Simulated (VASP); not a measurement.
A run of VASP 6.6.1:

Contents of POSCAR:

```
Li3SeF
1.0
    3.9962740045      0.0000000000      0.0000000000
    0.0000000000      3.9962740045      0.0000000000
    0.0000000000      0.0000000000      3.9962740045
Li Se F
3 1 1
Direct
    0.5000000000      0.0000000000      0.5000000000
    0.5000000000      0.5000000000      0.0000000000
    0.0000000000      0.5000000000      0.5000000000
    0.0000000000      0.0000000000      0.0000000000
    0.5000000000      0.5000000000      0.5000000000
```

INCAR.step1

```
PREC = Accurate ; ENCUT = 830
ISMEAR = 0 ; SIGMA = 0.02
LREAL = F ; LASPH = T
NELM = 120 ; NBANDS = 19
GGA = PE ; ALGO = Normal
EDIFF = 1E-5 ; LWAVE = T
LCHARG = F ; GGA_COMPAT = F
```

File INCAR.step2:

```
PREC = Accurate ; ENCUT = 830
EDIFF = 1E-6 ; ISMEAR = 0
SIGMA = 0.02 ; LREAL = F
LASPH = T ; NELM = 120
ALGO = Normal ; ISIF = 2
LWAVE = F ; LCHARG = F
METAGGA = R2SCAN ; LMIXTAU = T
NBANDS = 19 ; ISTART = 1
GGA_COMPAT = F
```

Contents of KPOINTS:

```
regular mesh
0
Gamma
  6 6 6
```

Potentials or basis: VASP PAW PBE potentials, release 64 (Li_sv, Se, F).

Launch:

```sh
$ cat potpaw_PBE.64/Li_sv/POTCAR potpaw_PBE.64/Se/POTCAR potpaw_PBE.64/F/POTCAR > POTCAR
$ cp INCAR.step1 INCAR
$ mpirun -np 1 vasp_std > vasp.out
$ cp INCAR.step2 INCAR
$ mpirun -np 1 vasp_std > vasp.out
```

Hardware: 1 thread of Intel Xeon 8481C (shared host).

Q: How long does it take, and how much memory?

A: It took 4 min on 1 thread of Intel Xeon 8481C, on a shared host, peak memory 0.28 GiB. Counts: k points 20.
